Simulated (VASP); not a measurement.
# Al4N3 (C2/m) in VASP: single point with PBE

Aim: the single point of Al4N3 with PBE.

All numbers are computed with VASP 6.6.1; they aren't measurements. Logs are shortened: lines on timing, memory, paths and dates and some standing lists are left out, and cuts for length are marked.

### 1 The cell of the first run

It takes space group C2/m (No. 12, monoclinic). Conventional cell: a = 3.427 Å, b = 9.802 Å, c = 6.035 Å, α = 90.00°, β = 92.79°, γ = 90.00°. Within 2.4 Å of Al (site symmetry 1) lie 2 N at 1.84 to 1.96 Å. Within 1.9 Å of N (site symmetry 2) lie 1 N at 1.39 Å and 2 Al at 1.84 Å. N (site symmetry 2/m) has 4 Al at 1.96 Å within 2.6 Å.

The cell was generated, and may not be a known phase.

### 2 Single point, PBE

Input file INCAR:

```
SYSTEM = Al4N3
  PREC = Accurate
  ENCUT = 600
  EDIFF = 1E-6
  ISMEAR = 0
  SIGMA = 0.2
  LREAL = .FALSE.
  LASPH = .TRUE.
  NELM = 120
  ALGO = Normal
  ISIF = 2
  LWAVE = .FALSE.
  LCHARG = .FALSE.
  GGA = PE
  NBANDS = 22
  GGA_COMPAT = .FALSE.
```

Input file KPOINTS:

```
Automatic mesh
0
G
  5 5 3
  0 0 0
```

Input file POSCAR:

```
Al4N3
1.0
    1.7108492659     -4.9009196603      0.0948023319
    1.7108492659      4.9009196603      0.0948023319
   -0.0400074318      0.0000000000      6.0344754710
Al N
4 3
Direct
    0.6599494921      0.3659835496      0.7199859943
    0.6340164504      0.3400505079      0.2800140057
    0.3400505079      0.6340164504      0.2800140057
    0.3659835496      0.6599494921      0.7199859943
    0.5710767726      0.4289232274      0.0000000000
    0.4289232274      0.5710767726      0.0000000000
    0.5000000000      0.5000000000      0.5000000000
```

Potentials or basis: VASP PAW PBE potentials, release 64 (Al, N).

On the command line:

```console
> cat potpaw_PBE.64/Al/POTCAR potpaw_PBE.64/N/POTCAR > POTCAR
> mpirun -np 1 vasp_std > vasp.out
```

OUTCAR:

```text
SYSTEM = Al4N3
   PREC = Accurate
   ENCUT = 600
   EDIFF = 1E-6
   ISMEAR = 0
   LREAL = .FALSE.
   LASPH = .TRUE.
   NELM = 120
   ISIF = 2
   GGA = PE

 ion  position               nearest neighbor table
   1  0.660  0.366  0.720-   5 1.84   7 1.96   4 2.65   4 2.65   2 2.66   4 2.88
   2  0.634  0.340  0.280-   5 1.84   7 1.96   3 2.65   3 2.65   1 2.66   3 2.88
   3  0.340  0.634  0.280-   6 1.84   7 1.96   2 2.65   2 2.65   4 2.66   2 2.88
   4  0.366  0.660  0.720-   6 1.84   7 1.96   1 2.65   1 2.65   3 2.66   1 2.88
   5  0.571  0.429  0.000-   6 1.39   2 1.84   1 1.84
   6  0.429  0.571  0.000-   5 1.39   4 1.84   3 1.84
   7  0.500  0.500  0.500-   1 1.96   2 1.96   3 1.96   4 1.96

  LATTYP: Found a base centered monoclinic cell.
 ALAT       =     3.4269477339
 B/A-ratio  =     2.8602243400
 C/A-ratio  =     1.7609279624
 COS(beta)  =    -0.0487068359

  Lattice vectors:

 A1 = (  -1.7108492659,   4.9009196603,  -0.0948023319)
 A2 = (  -1.7108492659,  -4.9009196603,  -0.0948023319)
 A3 = (  -0.0400074318,   0.0000000000,   6.0344754710)

Analysis of symmetry for initial positions (statically):
=====================================================================
 Subroutine PRICEL returns:
 Original cell was already a primitive cell.

 Routine SETGRP: Setting up the symmetry group for a
 base centered monoclinic supercell.

 Subroutine GETGRP returns: Found  4 space group operations
 (whereof  4 operations were pure point group operations)
 out of a pool of  4 trial point group operations.

The static configuration has the point symmetry C_2h.

Analysis of symmetry for dynamics (positions and initial velocities):
=====================================================================
 Subroutine PRICEL returns:
 Original cell was already a primitive cell.

 Routine SETGRP: Setting up the symmetry group for a
 base centered monoclinic supercell.

 Subroutine GETGRP returns: Found  4 space group operations
 (whereof  4 operations were pure point group operations)
 out of a pool of  4 trial point group operations.

The dynamic configuration has the point symmetry C_2h.

 Subroutine INISYM returns: Found  4 space group operations
 (whereof  4 operations are pure point group operations),
 and found     1 'primitive' translations

----------------------------------------------------------------------------------------

                                     Primitive cell

  volume of cell :     101.2321

  direct lattice vectors                    reciprocal lattice vectors
     1.710849266 -4.900919660  0.094802332     0.292145188 -0.102021668  0.001936867
     1.710849266  4.900919660  0.094802332     0.292145188  0.102021668  0.001936867
    -0.040007432  0.000000000  6.034475471    -0.009179272  0.000000000  0.165653629

  length of vectors
     5.191821088  5.191821088  6.034608090     0.309452716  0.309452716  0.165907757

  position of ions in fractional coordinates (direct lattice)
     0.659949492  0.365983550  0.719985994
     0.634016450  0.340050508  0.280014006
     0.340050508  0.634016450  0.280014006
     0.365983550  0.659949492  0.719985994
     0.571076773  0.428923227  0.000000000
     0.428923227  0.571076773  0.000000000
     0.500000000  0.500000000  0.500000000

  ion indices of the primitive-cell ions
   primitive index   ion index
                 1           1
                 2           2
                 3           3
                 4           4
                 5           5
                 6           6
                 7           7

----------------------------------------------------------------------------------------

 KPOINTS: Automatic mesh

Automatic generation of k-mesh.
 Grid dimensions read from file:
 generate k-points for:    5    5    3

 Generating k-lattice:

  Cartesian coordinates                     Fractional coordinates (reciprocal lattice)
     0.058429038 -0.020404334  0.000387373     0.200000000 -0.000000000  0.000000000
     0.058429038  0.020404334  0.000387373    -0.000000000  0.200000000  0.000000000
    -0.003059757  0.000000000  0.055217876     0.000000000  0.000000000  0.333333333

  Length of vectors
     0.061890543  0.061890543  0.055302586

  Shift w.r.t. Gamma in fractional coordinates (k-lattice)
     0.000000000  0.000000000  0.000000000

 Subroutine IBZKPT returns following result:
 ===========================================

 Found     24 irreducible k-points:

 Following reciprocal coordinates:
            Coordinates               Weight
  0.000000  0.000000  0.000000      1.000000
  0.200000  0.000000  0.000000      4.000000
  0.400000  0.000000  0.000000      4.000000
  0.200000  0.200000  0.000000      2.000000
  0.400000  0.200000  0.000000      4.000000
 -0.400000  0.200000 -0.000000      4.000000
[... 16 lines left out ...]
 -0.200000 -0.400000  0.333333      4.000000
 -0.200000 -0.200000  0.333333      2.000000
   k-points           NKPTS =     24   k-points in BZ     NKDIM =     24   number of bands    NBANDS=     22
   number of dos      NEDOS =    301   number of ions     NIONS =      7
   total plane-waves  NPLWV =  84672
   dimension x,y,z NGX =    42 NGY =   42 NGZ =   48
   dimension x,y,z NGXF=    84 NGYF=   84 NGZF=   96
   ions per type =               4   3
   NGX,Y,Z   is equivalent  to a cutoff of  13.45, 13.45, 13.22 a.u.
   NGXF,Y,Z  is equivalent  to a cutoff of  26.90, 26.90, 26.45 a.u.
 SYSTEM =  Al4N3
   PREC   = accura    normal or accurate (medium, high low for compatibility)
   ISTART =      0    job   : 0-new  1-cont  2-samecut
   ICHARG =      2    charge: 1-file 2-atom 10-const
   ISPIN  =      1    spin polarized calculation?
   LNONCOLLINEAR =      F non collinear calculations
   LSORBIT =      F    spin-orbit coupling
   LASPH  =      T    aspherical Exc in radial PAW
   ENCUT  =  600.0 eV  44.10 Ry    6.64 a.u.  10.37 10.37 12.05*2*pi/ulx,y,z
   NELM   =    120;   NELMIN=  2; NELMDL= -5     # of ELM steps
   EDIFF  = 0.1E-05   stopping-criterion for ELM
   LREAL  =      F    real-space projection
   EDIFFG = 0.1E-04   stopping-criterion for IOM
   NSW    =      0    number of steps for IOM
   IBRION =     -1    ionic relax: 0-MD 1-quasi-New 2-CG
   NFREE  =      0    steps in history (QN), initial steepest desc. (CG)
   ISIF   =      2    stress and relaxation
   ISYM   =      2    0-nonsym 1-usesym 2-fastsym
   POTIM  = 0.5000    time-step for ionic-motion
   TEBEG  =    0.0;   TEEND  =   0.0 temperature during run
   PSTRESS=    0.0 pullay stress
   NELECT =      27.0000    total number of electrons
   NUPDOWN=      -1.0000    fix difference up-down
   EMIN   =  10.00;   EMAX   =-10.00  energy-range for DOS
   EFERMI =   0.00;   METHOD = LEGACY
   ISMEAR =     0;   SIGMA  =   0.20  broadening in eV -4-tet -1-fermi 0-gaus
   EFERMI_NEDOS =   21; number of points for ismear=-14 and -15
   IALGO  =     38    algorithm
   IMIX   =      4    mixing-type and parameters
     AMIX     =   0.40;   BMIX     =  1.00
     AMIX_MAG =   1.60;   BMIX_MAG =  1.00
  volume/ion in A,a.u.               =      14.46        97.59
  Fermi-wavevector in a.u.,A,eV,Ry     =   1.053796  1.991386 15.109085  1.110486
  Thomas-Fermi vector in A             =   2.188932
   LORBIT       =      0    0 simple, 1 ext, 2 COOP (PROOUT), +10 PAW based schemes
   GGA     = PE    functional components
   LHFCALC =     F    Hartree Fock is set to
   AEXX    =    0.0000 exact exchange contribution
   IVDW    =     0    specifies the selected vdW correction
   LEPSILON=     F    determine dielectric tensor
   LRPA    =     F    only Hartree local field effects (RPA)
 non-spin polarized calculation
 Gauss-broadening in eV      SIGMA  =   0.20
  energy-cutoff  :      600.00
  volume of cell :      101.23
 maximum number of plane-waves:      3400
 NGX is ok and might be reduce to    42

 number of electron      27.0000004 magnetization

 Free energy of the ion-electron system (eV)
  ---------------------------------------------------
  ext. energy  EPLUGINS =         0.00000000
  ---------------------------------------------------
  free energy    TOTEN  =       -41.00806175 eV

  energy without entropy =      -40.97086145  energy(sigma->0) =      -40.98946160

 E-fermi :   6.0931     XC(G=0):  -9.6641

 val. band max:        6.0752018940   @ k =   0.4000   0.2000   0.3333
 cond. band min:       6.1408871090   @ k =  -0.2000  -0.4000   0.3333
 fundamental gap:      0.0656852150
 Fermi energy:         6.0931336156

 k-point     1 :       0.0000    0.0000    0.0000
  band No.  band energies     occupation
      1     -13.7161      2.00000
      2      -9.7945      2.00000
      3      -6.3318      2.00000
      4      -3.2467      2.00000
      5      -2.5393      2.00000
      6      -0.7630      2.00000
[... 14 lines left out ...]
     21      12.2649      0.00000
     22      12.7557      0.00000

 k-point     2 :       0.2000    0.0000    0.0000
  band No.  band energies     occupation
      1     -13.6599      2.00000
      2      -9.6950      2.00000
      3      -6.3232      2.00000
      4      -3.0237      2.00000
      5      -2.2321      2.00000
      6      -0.8119      2.00000
[... 14 lines left out ...]
     21      12.4158      0.00000
     22      12.5509      0.00000

 k-point     3 :       0.4000    0.0000    0.0000
  band No.  band energies     occupation
      1     -13.5668      2.00000
      2      -9.5249      2.00000
      3      -6.2942      2.00000
      4      -2.6230      2.00000
      5      -1.5055      2.00000
      6      -0.8455      2.00000
[... 14 lines left out ...]
     21      10.9580      0.00000
     22      11.5638      0.00000
[... 476 lines left out ...]
 k-point    23 :      -0.2000   -0.4000    0.3333
  band No.  band energies     occupation
      1     -13.5486      2.00000
      2      -9.5780      2.00000
      3      -6.3598      2.00000
      4      -1.9857      2.00000
      5      -1.5212      2.00000
      6      -0.9685      2.00000
[... 14 lines left out ...]
     21      11.7946      0.00000
     22      12.3463      0.00000

 k-point    24 :      -0.2000   -0.2000    0.3333
  band No.  band energies     occupation
      1     -13.5579      2.00000
      2      -9.6010      2.00000
      3      -6.2228      2.00000
      4      -2.1106      2.00000
      5      -1.5836      2.00000
      6      -0.7959      2.00000
[... 14 lines left out ...]
     21      10.9274      0.00000
     22      11.2907      0.00000

------------------------ aborting loop because EDIFF is reached ----------------------------------------

  FORCE on cell =-STRESS in cart. coord.  units (eV):
  Direction    XX          YY          ZZ          XY          YZ          ZX
  --------------------------------------------------------------------------------------
  -------------------------------------------------------------------------------------
  Total       -0.1148424      0.4089676     -0.2942188      0.0000000      0.0000000     -0.0514634
  in kB       -1.8175844      6.4726347     -4.6565322      0.0000000      0.0000000     -0.8144997
  external PRESSURE =      -0.0004940 kB  Pullay stress =       0.0000000 kB

 VOLUME and BASIS-vectors are now :
 -----------------------------------------------------------------------------
  energy-cutoff  :      600.00
  volume of cell :      101.23
      direct lattice vectors                 reciprocal lattice vectors
     1.710849266 -4.900919660  0.094802332     0.292145188 -0.102021668  0.001936867
     1.710849266  4.900919660  0.094802332     0.292145188  0.102021668  0.001936867
    -0.040007432  0.000000000  6.034475471    -0.009179272  0.000000000  0.165653629

 POSITION                                       TOTAL-FORCE (eV/Angst)
 -----------------------------------------------------------------------------------
      1.72641     -1.44070      4.44200        -0.013451     -0.036920     -0.028611
      1.65528     -1.44070      1.78208         0.013451     -0.036920      0.028611
      1.65528      1.44070      1.78208         0.013451      0.036920      0.028611
      1.72641      1.44070      4.44200        -0.013451      0.036920     -0.028611
      1.71085     -0.69668      0.09480        -0.000000     -0.080833     -0.000000
      1.71085      0.69668      0.09480        -0.000000      0.080833     -0.000000
      1.69085      0.00000      3.11204        -0.000000     -0.000000      0.000000
 -----------------------------------------------------------------------------------
    total drift:                                0.000000      0.000000     -0.000000

  FREE ENERGIE OF THE ION-ELECTRON SYSTEM (eV)
  ---------------------------------------------------
  free  energy   TOTEN  =       -41.0080617493 eV

  energy  without entropy=      -40.9708614463  energy(sigma->0) =      -40.98946160
```

Run time: 70 s. Hardware: 1 thread of Intel Xeon 8481C, shared host; peak memory 0.28 GiB.

What came out:

```yaml
Free_energy: -41.0081 eV
Pressure: 0.0 GPa
Largest_force: 0.081 eV/Å
Band_gap_on_the_k_mesh: zero (an odd number of electrons rules out a gap without spin polarisation)
```

Forces on the atoms (eV/Å):
```
Al  -0.013 -0.037 -0.029
Al   0.013 -0.037  0.029
Al   0.013  0.037  0.029
Al  -0.013  0.037 -0.029
N    0.000 -0.081  0.000
N    0.000  0.081  0.000
N    0.000  0.000  0.000
```

Levels at points of the mesh, in eV from the Fermi level:
| k point | band 10 | band 11 | band 12 | band 13 | band 14 | band 15 | band 16 | band 17 |
| --- | --- | --- | --- | --- | --- | --- | --- | --- |
| (0.00, 0.00, 0.00) | -3.58 | -3.53 | -2.48 | -0.23 | 0.78 | 1.84 | 2.37 | 3.39 |

Caveat: the k points lie up to 0.39 Å⁻¹ apart, too coarse for converged energies and pressures of a metal; an odd number of electrons without spin polarisation forces a metal; a magnetic or distorted state may lie lower.

The gap in the log of VASP goes by the Fermi energy; the results here count the filled bands.